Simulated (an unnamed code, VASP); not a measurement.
## One calculation of Al3Fe, two programs

Contents of INCAR:

```
PREC = Accurate ; ENCUT = 520
EDIFF = 1E-7 ; ISMEAR = 0
SIGMA = 0.1 ; LREAL = F
LASPH = T ; NELM = 150
ALGO = Normal ; ISIF = 2
LWAVE = F ; LCHARG = F
ISPIN = 2 ; MAGMOM = 0 0 0 4
LORBIT = 11 ; LMAXMIX = 4
GGA = PE ; NBANDS = 20
```

File KPOINTS:

```
Automatic mesh
0
Gamma
  6 6 6
```

Contents of POSCAR:

```
Al3Fe
1.0
   -2.4858373700      2.4858373700      2.4858373700
    2.4858373700     -2.4858373700      2.4858373700
    2.4858373700      2.4858373700     -2.4858373700
Al Fe
3 1
Direct
    0.0000000000      0.5000000000      0.5000000000
    0.5000000000      0.0000000000      0.5000000000
    0.5000000000      0.5000000000      0.0000000000
    0.0000000000      0.0000000000      0.0000000000
```

Input for the unnamed code:

```yaml
crystal:
  lattice:
    - [-2.48583737, 2.48583737, 2.48583737]
    - [2.48583737, -2.48583737, 2.48583737]
    - [2.48583737, 2.48583737, -2.48583737]
  atoms:
    - { symbol: Al, position: [0.0, 0.5, 0.5] }
    - { symbol: Al, position: [0.5, 0.0, 0.5] }
    - { symbol: Al, position: [0.5, 0.5, 0.0] }
    - { symbol: Fe, position: [0.0, 0.0, 0.0], spin: 4.0 }
basis:
  ecutwfc: 420
kpoints:
  mp_grid: { grid: [6, 6, 6] }
hamiltonian:
  xc: pbe
scf:
  occupations: { method: gaussian, width: 0.1 }
  lower_state_search: "off"
output:
  forces: true
  stress: true
  eigenvalues: true
  populations: true
magnetization:
  spin_polarized: true
```

Alike in both runs: task single point; functional PBE; k mesh 6 × 6 × 6; occupations gaussian, width 0.1 eV; collinear spin.

|  | VASP | unnamed code |
| --- | --- | --- |
| version | VASP 6.6.1 | unnamed code |
| potentials or method | VASP PAW PBE potentials, release 64 (Al, Fe) | scalar-relativistic, plane waves, PAW |
| plane-wave cutoff (eV) | 520 | 420 |
| valence electrons in the cell | 17 | 25 |

The unnamed code gave:

* gap on the k mesh at the Fermi level (eV): none
* pressure (GPa): 14.5
* net moment per atom (μB): 0.52
* size of the moment on the site where the two differ most (μB): 2.14

Problem. Which values does VASP return?

Solution. gap on the k mesh at the Fermi level (eV): none; pressure (GPa): 14.4; net moment per atom (μB): 0.52; size of the moment on the site where the two differ most (μB): 2.15.

Site moments also hang on the region over which each program counts them. A gap of «none» marks a metal or a gap that the smearing closes. With one functional, cell and mesh, what is left measures potentials, basis and numerics. VASP's potentials hold 17 valence electrons a cell and the unnamed code's 25, so a difference there can come from the potentials and not from the codes.

Cost of the runs:

|  | unnamed code | VASP |
| --- | --- | --- |
| wall time | 6.9 s | not given |
| run on | 1 thread | 1 core |
| processor | Intel Xeon at 2.5 GHz (Skylake/Cascade Lake) | Intel Xeon 6975P-C (Granite Rapids) |
| launch command | `dft run input.yaml --threads 1 --pin off --max-ram 2560MiB --backend cpu --events-out ev --progress --plain --runs-dir out` | `mpirun -np 1 vasp_std > vasp.out` |

Each run was timed once on a shared host, so it is rough. A run may also have computed things that aren't shown. The unnamed code was a development build.
